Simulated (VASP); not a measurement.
# Cs (I4/mmm) in VASP: settings compared, part 3 of 3

VASP 6.6.1.

### Step 5. Relaxation of cell and atoms, PBE

Input file INCAR:

```
SYSTEM = Cs
PREC     = Accurate       ! precision mode
ENCUT    = 600            ! plane-wave cutoff, eV
EDIFF    = 1E-6           ! SCF threshold, eV
ISMEAR   = -1             ! smearing method
SIGMA    = 0.05           ! smearing width, eV
LREAL    = .FALSE.        ! projectors in reciprocal space
LASPH    = .TRUE.         ! aspherical terms in the spheres
NELM     = 80             ! most SCF steps
ALGO     = Fast           ! electronic algorithm
ISIF     = 3              ! what is computed and relaxed
LWAVE    = .FALSE.        ! write WAVECAR
LCHARG   = .FALSE.        ! write CHGCAR
GGA      = PE             ! functional
IBRION   = 2              ! ionic algorithm
NSW      = 60             ! ionic steps
EDIFFG   = -0.01          ! ionic threshold
```

Input file KPOINTS:

```
Automatic mesh
0
G
  7 7 7
  0 0 0
```

Input file POSCAR:

```
Cs
1.0
   -2.7500754600      2.7500754600      4.0972389800
    2.7500754600     -2.7500754600      4.0972389800
    2.7500754600      2.7500754600     -4.0972389800
Cs
1
Direct
    0.0000000000      0.0000000000      0.0000000000
```

Potentials or basis: VASP PAW PBE potentials, release 64 (Cs_sv).

The run is started by

```
$ cat potpaw_PBE.64/Cs_sv/POTCAR > POTCAR
$ mpirun -np 1 vasp_std > vasp.out
```

OUTCAR:

```text
SYSTEM = Cs
   PREC = Accurate
   ENCUT = 600
   EDIFF = 1E-6
   ISMEAR = -1
   LREAL = .FALSE.
   LASPH = .TRUE.
   NELM = 80
   ISIF = 3
   GGA = PE
   IBRION = 2
   NSW = 60
   EDIFFG = -0.01

 ion  position               nearest neighbor table
   1  0.000  0.000  0.000-

  LATTYP: Found a body centered tetragonal cell.
 ALAT       =     5.5001509200
 C/A-ratio  =     1.4898642018

  Lattice vectors:

 A1 = (  -2.7500754600,   2.7500754600,   4.0972389800)
 A2 = (   2.7500754600,  -2.7500754600,   4.0972389800)
 A3 = (   2.7500754600,   2.7500754600,  -4.0972389800)

Analysis of symmetry for initial positions (statically):
=====================================================================
 Subroutine PRICEL returns:
 Original cell was already a primitive cell.

 Routine SETGRP: Setting up the symmetry group for a
 body centered tetragonal supercell.

 Subroutine GETGRP returns: Found 16 space group operations
 (whereof 16 operations were pure point group operations)
 out of a pool of 16 trial point group operations.

The static configuration has the point symmetry D_4h.

Analysis of symmetry for dynamics (positions and initial velocities):
=====================================================================
 Subroutine PRICEL returns:
 Original cell was already a primitive cell.

 Routine SETGRP: Setting up the symmetry group for a
 body centered tetragonal supercell.

 Subroutine GETGRP returns: Found 16 space group operations
 (whereof 16 operations were pure point group operations)
 out of a pool of 16 trial point group operations.

The dynamic configuration has the point symmetry D_4h.

 Subroutine INISYM returns: Found 16 space group operations
 (whereof 16 operations are pure point group operations),
 and found     1 'primitive' translations

[... 127 lines left out ...]
  volume of cell :      123.95
 maximum number of plane-waves:      4160
 NGX is ok and might be reduce to    48

--------------------------------------- Ionic step        1  -------------------------------------------

 number of electron       9.0000001 magnetization

 Free energy of the ion-electron system (eV)
  ---------------------------------------------------
  ext. energy  EPLUGINS =         0.00000000
  ---------------------------------------------------
  free energy    TOTEN  =        -0.85888313 eV

  energy without entropy =       -0.85197454  energy(sigma->0) =       -0.85542884

------------------------ aborting loop because EDIFF is reached ----------------------------------------

  FORCE on cell =-STRESS in cart. coord.  units (eV):
  Direction    XX          YY          ZZ          XY          YZ          ZX
  --------------------------------------------------------------------------------------
  -------------------------------------------------------------------------------------
  Total       -0.0715743     -0.0715743     -0.1208254      0.0000000     -0.0000000     -0.0000000
  in kB       -0.9251821     -0.9251821     -1.5618099      0.0000000     -0.0000000     -0.0000000
  external PRESSURE =      -1.1373914 kB  Pullay stress =       0.0000000 kB
[... 267 lines left out ...]
--------------------------------------- Ionic step        9  -------------------------------------------

 number of electron       8.9999999 magnetization

 Free energy of the ion-electron system (eV)
  ---------------------------------------------------
  ext. energy  EPLUGINS =         0.00000000
  ---------------------------------------------------
  free energy    TOTEN  =        -0.86235477 eV

  energy without entropy =       -0.85618650  energy(sigma->0) =       -0.85927063

 E-fermi :   0.4589     XC(G=0):  -5.3771

 val. band max:        0.3238285982   @ k =  -0.4286   0.2857   0.0000
 cond. band min:       0.5539516965   @ k =  -0.4286  -0.4286   0.4286
 fundamental gap:      0.2301230983
 Fermi energy:         0.4589229799

 k-point     1 :       0.0000    0.0000    0.0000
  band No.  band energies     occupation
      1     -23.4372      2.00000
      2     -10.1834      2.00000
      3     -10.1834      2.00000
      4     -10.1833      2.00000
      5      -1.2427      2.00000
      6       2.8540      0.00000
      7       2.8718      0.00000
      8       2.8718      0.00000
[... 243 lines left out ...]
 k-point    24 :      -0.4286    0.4286    0.1429
  band No.  band energies     occupation
      1     -23.4299      2.00000
      2     -10.2901      2.00000
      3     -10.2421      2.00000
      4     -10.2285      2.00000
      5       0.8029      0.00205
      6       1.5496      0.00000
      7       1.7693      0.00000
      8       3.1597      0.00000

 [... further k-points ...]

------------------------ aborting loop because EDIFF is reached ----------------------------------------

  FORCE on cell =-STRESS in cart. coord.  units (eV):
  Direction    XX          YY          ZZ          XY          YZ          ZX
  --------------------------------------------------------------------------------------
  -------------------------------------------------------------------------------------
  Total        0.0016254      0.0016254     -0.0017925      0.0000000     -0.0000000     -0.0000000
  in kB        0.0223779      0.0223779     -0.0246796      0.0000000     -0.0000000     -0.0000000
  external PRESSURE =       0.0066921 kB  Pullay stress =       0.0000000 kB
[... 16 lines left out ...]
  FREE ENERGIE OF THE ION-ELECTRON SYSTEM (eV)
  ---------------------------------------------------
  free  energy   TOTEN  =        -0.8623547660 eV

  energy  without entropy=       -0.8561865021  energy(sigma->0) =       -0.85927063

 reached required accuracy - stopping structural energy minimisation
```

It took 4.6 min on 1 thread of Intel Xeon Platinum 8259CL at 2.50GHz (Skylake/Cascade Lake), shared host; peak memory 0.34 GiB.

Results:

```yaml
Free_energy: -0.8624 eV
Relaxed_volume: 116.37 Å³/atom
Relaxed_cell: a = 5.485 Å, b = 5.485 Å, c = 5.485 Å, α = 120.18°, β = 120.18°, γ = 89.68°
Space_group_after_relaxing_to_0.1_Å: Fm-3m (No. 225)
Energy_gained_by_relaxing: 3.5 meV/atom
Ionic_steps: 9
Pressure_after_relaxing: 0.0 GPa
Band_gap_on_the_k_mesh: zero (an odd number of electrons rules out a gap without spin polarisation)
```

Step by step:
```csv
step,energy change (eV),largest force (eV/Å),pressure (GPa),volume (Å³)
1,0.0000,0.0000,-0.11,123.95
2,-0.0011,0.0000,-0.09,122.38
3,-0.0029,0.0000,-0.02,117.74
4,-0.0030,0.0000,0.02,115.57
5,-0.0030,0.0000,0.00,116.25
6,-0.0030,0.0000,0.01,116.06
7,-0.0031,0.0000,0.01,116.10
8,-0.0033,0.0000,0.01,116.19
9,-0.0035,0.0000,0.00,116.37
```

Final structure:
```cif
data_structure
_symmetry_space_group_name_H-M 'P 1'
_symmetry_Int_Tables_number 1
_cell_length_a 5.4852
_cell_length_b 5.4852
_cell_length_c 5.4852
_cell_angle_alpha 120.184
_cell_angle_beta 120.184
_cell_angle_gamma 89.681
_cell_volume 116.37
loop_
_atom_site_label
_atom_site_type_symbol
_atom_site_fract_x
_atom_site_fract_y
_atom_site_fract_z
_atom_site_occupancy
Cs1 Cs 0.00000 0.00000 0.00000 1
```

Levels at points of the mesh, in eV from the Fermi level:
```csv
k point,band 1,band 2,band 3,band 4,band 5,band 6,band 7,band 8
"(0.00, 0.00, 0.00)",-23.90,-10.64,-10.64,-10.64,-1.70,2.40,2.41,2.41
```

Caveat: spin-orbit coupling is left out, which moves the levels of the heavy elements.

### Step 6. Relaxation of cell and atoms, PBEsol

Input file INCAR:

```
PREC     = Accurate       # precision mode
ENCUT    = 600            # plane-wave cutoff, eV
EDIFF    = 1E-6           # SCF threshold, eV
ISMEAR   = -1             # smearing method
SIGMA    = 0.05           # smearing width, eV
LREAL    = False          # projectors in reciprocal space
LASPH    = True           # aspherical terms in the spheres
NELM     = 60             # most SCF steps
ALGO     = Normal         # electronic algorithm
ISIF     = 3              # what is computed and relaxed
LWAVE    = False          # write WAVECAR
LCHARG   = False          # write CHGCAR
GGA      = PS             # functional
IBRION   = 2              # ionic algorithm
NSW      = 60             # ionic steps
EDIFFG   = -0.01          # ionic threshold
```

Input file KPOINTS:

```
Automatic mesh
0
Gamma
  7 7 7
```

POSCAR is that of step 5.

Potentials or basis: VASP PAW PBE potentials, release 64 (Cs_sv).

The run is started by

```
$ cat potpaw_PBE.64/Cs_sv/POTCAR > POTCAR
$ mpirun -np 1 vasp_std > vasp.out
```

Run time: 6.5 min. Hardware: 1 thread of Intel Xeon Platinum 8259CL at 2.50GHz (Skylake/Cascade Lake), shared host; peak memory 0.36 GiB.

Results (log left out):

| Quantity | Value |
| --- | --- |
| Free energy | -0.9544 eV |
| Relaxed volume | 108.23 Å³/atom |
| Relaxed cell | a = 5.341 Å, b = 5.341 Å, c = 5.341 Å, α = 119.69°, β = 119.69°, γ = 90.54° |
| Space group after relaxing (to 0.1 Å) | I4/mmm (No. 139) |
| Energy gained by relaxing | 12.9 meV/atom |
| Ionic steps | 17 |
| Pressure after relaxing | 0.0 GPa |
| Band gap on the k mesh | zero (an odd number of electrons rules out a gap without spin polarisation) |

Step by step:
```csv
step,energy change (eV),largest force (eV/Å),pressure (GPa),volume (Å³)
1,0.0000,0.0000,-0.22,123.95
2,-0.0041,0.0000,-0.19,120.86
3,-0.0117,0.0000,-0.07,111.91
4,-0.0005,0.0000,0.33,95.35
5,-0.0125,0.0000,0.00,108.39
6,-0.0125,0.0000,0.00,108.09
7,-0.0096,0.0000,0.15,101.59
8,-0.0125,0.0000,0.02,107.79
9,-0.0126,0.0000,0.01,108.15
10,-0.0127,0.0000,-0.01,109.04
11,-0.0125,0.0000,-0.03,110.84
12,-0.0127,0.0000,-0.03,109.75
13,-0.0127,0.0000,-0.02,109.37
14,-0.0128,0.0000,-0.03,109.19
15,-0.0129,0.0000,-0.03,108.64
16,-0.0127,0.0000,0.02,107.49
17,-0.0129,0.0000,0.00,108.23
```

Final structure:
```cif
data_structure
_symmetry_space_group_name_H-M 'P 1'
_symmetry_Int_Tables_number 1
_cell_length_a 5.3409
_cell_length_b 5.3409
_cell_length_c 5.3409
_cell_angle_alpha 119.689
_cell_angle_beta 119.689
_cell_angle_gamma 90.540
_cell_volume 108.23
loop_
_atom_site_label
_atom_site_type_symbol
_atom_site_fract_x
_atom_site_fract_y
_atom_site_fract_z
_atom_site_occupancy
Cs1 Cs 0.00000 0.00000 0.00000 1
```

Levels at points of the mesh, in eV from the Fermi level:
```
           k point  band 1  band 2  band 3  band 4  band 5  band 6  band 7  band 8
(0.00, 0.00, 0.00)  -23.84  -10.55  -10.55  -10.55   -1.78    2.45    2.45    2.48
```

Caveat: the PAW data sets were made with another functional, which shifts forces and pressure a little; spin-orbit coupling is left out, which moves the levels of the heavy elements.

### Step 7. The runs side by side

| task | level | potentials or basis | cell | cutoff (eV) | gap on the mesh (eV) | pressure (GPa) | relaxed volume (Å³/atom) |
| --- | --- | --- | --- | --- | --- | --- | --- |
| single point | BLYP | VASP PAW PBE potentials, release 64 (Cs_sv) | as given | 520 | none | 0.0 | - |
| single point | r2SCAN | VASP PAW PBE potentials, release 64 (Cs_sv) | as given | 520 | none | 0.0 | - |
| relaxation of cell and atoms | LDA | VASP PAW LDA potentials, release 64 (Cs_sv) | relaxed | 600 | none | 0.0 | 96.28 |
| relaxation of cell and atoms | PBE | VASP PAW PBE potentials, release 64 (Cs_sv) | relaxed | 600 | none | 0.0 | 116.37 |
| relaxation of cell and atoms | PBEsol | VASP PAW PBE potentials, release 64 (Cs_sv) | relaxed | 600 | none | 0.0 | 108.23 |

Alike in all rows: no spin polarisation; k mesh 7 × 7 × 7; smearing fermi-dirac 0.05 eV.

Caveats: spin-orbit coupling is left out, which moves the levels of the heavy elements; the PAW data sets were made with another functional, which shifts forces and pressure a little (at least some runs); the volume moved by over 15 % at a fixed basis, so the end points are rough (at least some runs).

Absolute energies hang on the potentials; compare differences alone.

The gap in the log of VASP goes by the Fermi energy; the results here count the filled bands.